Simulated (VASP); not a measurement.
# Al in VASP: single point with PBEsol

Aim: the single point of Al with PBEsol.

Program: VASP 6.6.1. These are calculated values, not measurements. Logs are shortened: lines on timing, memory, paths and dates and some standing lists are left out, and cuts for length are marked.

## Step 1: The cell of the first run

The cell holds a slab with vacuum, 4 atoms: a = 2.973 Å, b = 2.973 Å, c = 28.010 Å, α = 90.00°, β = 90.00°, γ = 120.00°.

## Step 2: Single point, PBEsol

INCAR

```
SYSTEM = Al
ALGO = Normal
DIPOL = 0.5 0.5 0.664
EDIFF = 1E-6
ENCUT = 400
GGA = PS
GGA_COMPAT = .False.
IDIPOL = 3
ISIF = 2
ISMEAR = 1
LASPH = .True.
LCHARG = .False.
LDIPOL = .True.
LREAL = .False.
LWAVE = .False.
NBANDS = 14
NELM = 120
NELMDL = -8
PREC = Accurate
SIGMA = 0.1
```

KPOINTS

```
k-points
0
Gamma
  15 15 1
  0 0 0
```

POSCAR

```
Al
1.0
    2.9725983376      0.0000000288      0.0000000000
   -1.4862991938      2.5743456612      0.0000000000
    0.0000000000      0.0000000000     28.0101318452
Al
4
Direct
    0.3333333333      0.6666666667      0.5466162518
    0.0000000000      0.0000000000      0.6249803513
    0.6666666667      0.3333333333      0.7032925495
    0.3333333333      0.6666666667      0.7823825471
```

Potentials or basis: VASP PAW PBE potentials, release 64 (Al).

On the command line:

```console
> cat potpaw_PBE.64/Al/POTCAR > POTCAR
> mpirun -np 1 vasp_std > vasp.out
```

OUTCAR:

```text
SYSTEM = Al
   EDIFF = 1E-6
   ENCUT = 400
   GGA = PS
   ISIF = 2
   ISMEAR = 1
   LASPH = .True.
   LREAL = .False.
   NELM = 120
   NELMDL = -8
   PREC = Accurate

 ion  position               nearest neighbor table
   1  0.333  0.667  0.547-   2 2.79   2 2.79   2 2.79
   2  0.000  0.000  0.625-   3 2.79   3 2.79   3 2.79   1 2.79   1 2.79   1 2.79
   3  0.667  0.333  0.703-   2 2.79   2 2.79   2 2.79   4 2.80   4 2.80   4 2.80
   4  0.333  0.667  0.782-   3 2.80   3 2.80   3 2.80

  LATTYP: Found a hexagonal cell.
 ALAT       =     2.9725983376
 C/A-ratio  =     9.4227772017

  Lattice vectors:

 A1 = (   2.9725983376,   0.0000000288,   0.0000000000)
 A2 = (  -1.4862991938,   2.5743456612,   0.0000000000)
 A3 = (   0.0000000000,   0.0000000000,  28.0101318452)

Analysis of symmetry for initial positions (statically):
=====================================================================
 Subroutine PRICEL returns:
 Original cell was already a primitive cell.

 Routine SETGRP: Setting up the symmetry group for a
 hexagonal supercell.

 Subroutine GETGRP returns: Found  6 space group operations
 (whereof  6 operations were pure point group operations)
 out of a pool of 24 trial point group operations.

The static configuration has the point symmetry C_3v.

Analysis of symmetry for dynamics (positions and initial velocities):
=====================================================================
 Subroutine PRICEL returns:
 Original cell was already a primitive cell.

 Routine SETGRP: Setting up the symmetry group for a
 hexagonal supercell.

 Subroutine GETGRP returns: Found  6 space group operations
 (whereof  6 operations were pure point group operations)
 out of a pool of 24 trial point group operations.

The dynamic configuration has the point symmetry C_3v.

 Subroutine INISYM returns: Found  6 space group operations
 (whereof  6 operations are pure point group operations),
 and found     1 'primitive' translations

----------------------------------------------------------------------------------------

                                     Primitive cell

  volume of cell :     214.3474

  direct lattice vectors                    reciprocal lattice vectors
     2.972598338  0.000000029  0.000000000     0.336406026  0.194224114  0.000000000
[... 109 lines left out ...]
     AMIX     =   0.40;   BMIX     =  1.00
     AMIX_MAG =   1.60;   BMIX_MAG =  1.00
  volume/ion in A,a.u.               =      53.59       361.62
  Fermi-wavevector in a.u.,A,eV,Ry     =   0.626271  1.183481  5.336419  0.392216
  Thomas-Fermi vector in A             =   1.687466
   LORBIT       =      0    0 simple, 1 ext, 2 COOP (PROOUT), +10 PAW based schemes
   GGA     = PS    functional components
   LHFCALC =     F    Hartree Fock is set to
   AEXX    =    0.0000 exact exchange contribution
   IVDW    =     0    specifies the selected vdW correction
   LEPSILON=     F    determine dielectric tensor
   LRPA    =     F    only Hartree local field effects (RPA)
 non-spin polarized calculation
 Methfessel and Paxton  Order N= 1 SIGMA  =   0.10
  energy-cutoff  :      400.00
  volume of cell :      214.35
 maximum number of plane-waves:      3951
 NGX is ok and might be reduce to    20

 dipolmoment           0.000000      0.000000      0.000101 electrons x Angstroem

 number of electron      12.0000000 magnetization

 dipolmoment           0.000000      0.000000     -0.000421 electrons x Angstroem

 Free energy of the ion-electron system (eV)
  ---------------------------------------------------
  ext. energy  EPLUGINS =         0.00000000
  ---------------------------------------------------
  free energy    TOTEN  =       -15.28844507 eV

  energy without entropy =      -15.28960054  energy(sigma->0) =      -15.28883023

 E-fermi :  -0.3776     XC(G=0):  -3.8726

 val. band max:       -0.4204197125   @ k =   0.4000   0.1333   0.0000
 cond. band min:      -0.3649289503   @ k =   0.3333   0.2000   0.0000
 fundamental gap:      0.0554907622
 Fermi energy:        -0.3776353429

 k-point     1 :       0.0000    0.0000    0.0000
  band No.  band energies     occupation
      1     -10.9327      2.00000
      2      -9.7441      2.00000
      3      -7.9227      2.00000
      4      -5.4061      2.00000
      5      -3.0965      2.00000
      6       0.0543     -0.00000
      7       2.4535      0.00000
      8       3.5764      0.00000
      9       3.7720      0.00000
     10       4.5820      0.00000
     11       4.6823      0.00000
     12       6.1839      0.00000
     13       6.2478      0.00000
     14       8.2690      0.00000
[... 377 lines left out ...]
      1      -4.8367      2.00000
      2      -4.8237      2.00000
      3      -3.7477      2.00000
      4      -3.6566      2.00000
      5      -2.1256      2.00000
      6      -1.6371      2.00000
      7      -0.6729      2.00024
      8       0.1452     -0.00000
      9       0.8957     -0.00000
     10       0.9221     -0.00000
     11       2.2790      0.00000
     12       2.6780      0.00000
     13       3.1081      0.00000
     14       4.7548      0.00000

 [... further k-points ...]

------------------------ aborting loop because EDIFF is reached ----------------------------------------

 vacuum level on the upper side and lower side of the slab       (xc-potential included)        -0.202        -0.193

  FORCE on cell =-STRESS in cart. coord.  units (eV):
  Direction    XX          YY          ZZ          XY          YZ          ZX
  --------------------------------------------------------------------------------------
  -------------------------------------------------------------------------------------
  Total       -3.1733232     -3.1733232      0.8906479      0.0000000      0.0000000      0.0000000
  in kB      -23.7195608    -23.7195608      6.6573039      0.0000000      0.0000000      0.0000000
  external PRESSURE =     -13.5939392 kB  Pullay stress =       0.0000000 kB

 VOLUME and BASIS-vectors are now :
 -----------------------------------------------------------------------------
  energy-cutoff  :      400.00
  volume of cell :      214.35
      direct lattice vectors                 reciprocal lattice vectors
     2.972598338  0.000000029  0.000000000     0.336406026  0.194224114  0.000000000
    -1.486299194  2.574345661  0.000000000    -0.000000004  0.388448222  0.000000000
     0.000000000  0.000000000 28.010131845     0.000000000  0.000000000  0.035701367

 POSITION                                       TOTAL-FORCE (eV/Angst)
 -----------------------------------------------------------------------------------
     -0.00000      1.71623     15.31079         0.000000     -0.000000     -0.181885
      0.00000      0.00000     17.50578        -0.000000      0.000000      0.065065
      1.48630      0.85812     19.69932         0.000000     -0.000000      0.006187
     -0.00000      1.71623     21.91464         0.000000     -0.000000      0.110633
 -----------------------------------------------------------------------------------
    total drift:                                0.000000     -0.000000     -0.000013

  FREE ENERGIE OF THE ION-ELECTRON SYSTEM (eV)
  ---------------------------------------------------
  free  energy   TOTEN  =       -15.2884450675 eV

  energy  without entropy=      -15.2896005407  energy(sigma->0) =      -15.28883023

 vacuum level on the upper side and lower side of the slab         3.584         3.592
```

OSZICAR:

```text
N       E                     dE             d eps       ncg     rms          rms(c)
DAV:   1     0.242620678335E+02    0.24262E+02   -0.32460E+03   756   0.479E+02
DAV:   2    -0.145889163816E+02   -0.38851E+02   -0.36353E+02  1062   0.910E+01
DAV:   3    -0.159434171373E+02   -0.13545E+01   -0.13404E+01  1008   0.174E+01
[... 19 lines left out ...]
DAV:  23    -0.152884204560E+02   -0.12983E-04   -0.48843E-07   814   0.287E-03    0.126E-03
DAV:  24    -0.152884396034E+02   -0.19147E-04   -0.10213E-06   758   0.238E-03    0.583E-04
DAV:  25    -0.152884429698E+02   -0.33663E-05   -0.13227E-07   730   0.100E-03    0.106E-03
DAV:  26    -0.152884442774E+02   -0.13077E-05   -0.40166E-08   738   0.560E-04    0.232E-04
DAV:  27    -0.152884450675E+02   -0.79010E-06   -0.19922E-08   730   0.371E-04
   1 F= -.15288445E+02 E0= -.15288830E+02  d E =0.115547E-02
```

Wall time 1.8 min (1 thread of Intel Xeon (Emerald Rapids), shared host); peak memory 0.27 GiB.

What came out:

- Free energy: -15.2884 eV
- Largest force: 0.182 eV/Å
- Band gap on the k mesh: zero (bands 6 and 7 overlap by 2.17 eV)

Forces on the atoms (eV/Å):
```
Al   0.000  0.000 -0.182
Al   0.000  0.000  0.065
Al   0.000  0.000  0.006
Al   0.000  0.000  0.111
```

Levels at points of the mesh, in eV from the Fermi level:
| k point | band 3 | band 4 | band 5 | band 6 | band 7 | band 8 | band 9 | band 10 |
| --- | --- | --- | --- | --- | --- | --- | --- | --- |
| (0.00, 0.00, 0.00) | -7.55 | -5.03 | -2.72 | 0.43 | 2.83 | 3.95 | 4.15 | 4.96 |

Caveat: the PAW data sets were made with another functional, which shifts forces and pressure a little.

The gap in the log of VASP goes by the Fermi energy; the results here count the filled bands.